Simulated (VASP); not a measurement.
Mg, 1 atom in the cell. Symmetry: Fm-3m, No. 225, cubic system. Conventional cell: a = 4.512 Å, b = 4.512 Å, c = 4.512 Å, α = 90.00°, β = 90.00°, γ = 90.00°. Within 4.2 Å of Mg (site symmetry m-3m) lie 12 Mg at 3.19 Å. This isn't the form of Mg at room conditions, which is hcp.

```yaml
Program: VASP 6.6.1
Task: relaxation of cell and atoms
Functional: PBE
Potentials_or_basis: VASP PAW PBE potentials, release 64 (Mg)
Cutoff: 600 eV
k_mesh: 16 × 16 × 16
Occupations: gaussian, width 0.1 eV
Spin: no spin polarisation
Dipole_correction: no
Further_INCAR_settings: ALGO = Normal; EDIFF = 1e-06; IBRION = 2; EDIFFG = -0.01; NSW = 80; ISIF = 3
```

Potentials or basis: VASP PAW PBE potentials, release 64 (Mg).

Run with:

```console
$ cat potpaw_PBE.64/Mg/POTCAR > POTCAR
$ mpirun -np 1 vasp_std > vasp.out
```

Hardware: 1 thread of AMD EPYC 9R45 96-Core Processor (Zen 5) (shared host).

Question: How long does it take, and how much memory?

Answer: Run time: 10 s on 1 thread of AMD EPYC 9R45 96-Core Processor (Zen 5), with other jobs on the host, peak memory 0.14 GiB. Counts: scf iterations 11, k points 145, ion steps 2.
